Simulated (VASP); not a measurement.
Here is a VASP 6.6.1 calculation.

File POSCAR:

```
SiO2
1.0
    4.9798880252      0.0000000000      0.0000000000
    0.0000000000      4.9798880252      0.0000000000
    0.0000000000      0.0000000000      6.9156821822
Si O
4 8
Direct
    0.3024410605      0.3024410605      0.0000000000
    0.1975589395      0.8024410605      0.2500000000
    0.6975589395      0.6975589395      0.5000000000
    0.8024410605      0.1975589395      0.7500000000
    0.2381754368      0.1091986991      0.1813999989
    0.3908013009      0.7381754368      0.4313999989
    0.7618245632      0.8908013009      0.6813999989
    0.6091986991      0.2618245632      0.9313999989
    0.7381754368      0.3908013009      0.5686000011
    0.8908013009      0.7618245632      0.3186000011
    0.2618245632      0.6091986991      0.0686000011
    0.1091986991      0.2381754368      0.8186000011
```

File INCAR.step1:

```
ALGO = Normal
EDIFF = 1E-4
ENCUT = 520
GGA = PE
ISMEAR = -1
LASPH = T
LCHARG = F
LREAL = F
LWAVE = T
NBANDS = 44
NELM = 100
PREC = Accurate
SIGMA = 0.05
```

File INCAR.step2:

```
ALGO = Normal
EDIFF = 1E-7
ENCUT = 520
ISIF = 2
ISMEAR = -1
ISTART = 1
LASPH = T
LCHARG = F
LMIXTAU = T
LREAL = F
LWAVE = F
METAGGA = R2SCAN
NBANDS = 44
NELM = 100
PREC = Accurate
SIGMA = 0.05
```

Contents of KPOINTS:

```
k-points
0
Gamma
  6 6 4
```

Potentials or basis: VASP PAW PBE potentials, release 64 (Si, O).

Launch:

```sh
$ cat potpaw_PBE.64/Si/POTCAR potpaw_PBE.64/O/POTCAR > POTCAR
$ cp INCAR.step1 INCAR
$ mpirun -np 1 vasp_std > vasp.out
$ cp INCAR.step2 INCAR
$ mpirun -np 1 vasp_std > vasp.out
```

Task: What does it give for the band gap on the k mesh?

Result: 6.35 eV.

Task: What does it give for the pressure?

Result: 0.2 GPa.

Task: Predict the largest force.

Result: 0.026 eV/Å.

Forces on the atoms (eV/Å):
```
Si   0.019  0.019  0.000
Si  -0.019  0.019  0.000
Si  -0.019 -0.019  0.000
Si   0.019 -0.019  0.000
O    0.000  0.001 -0.002
O   -0.001  0.000 -0.002
O    0.000 -0.001 -0.002
O    0.001  0.000 -0.002
O    0.000 -0.001  0.002
O   -0.001  0.000  0.002
O    0.000  0.001  0.002
O    0.001  0.000  0.002
```

Caveat: the PAW data sets were made with another functional, which shifts forces and pressure a little. A k mesh can miss the band edges.

Time and hardware: the r2SCAN single point behind this (12 atoms in its input) took 7.7 min on one MPI rank of Intel Xeon 6975P-C (Granite Rapids). The host was shared with other jobs, which can slow a run.
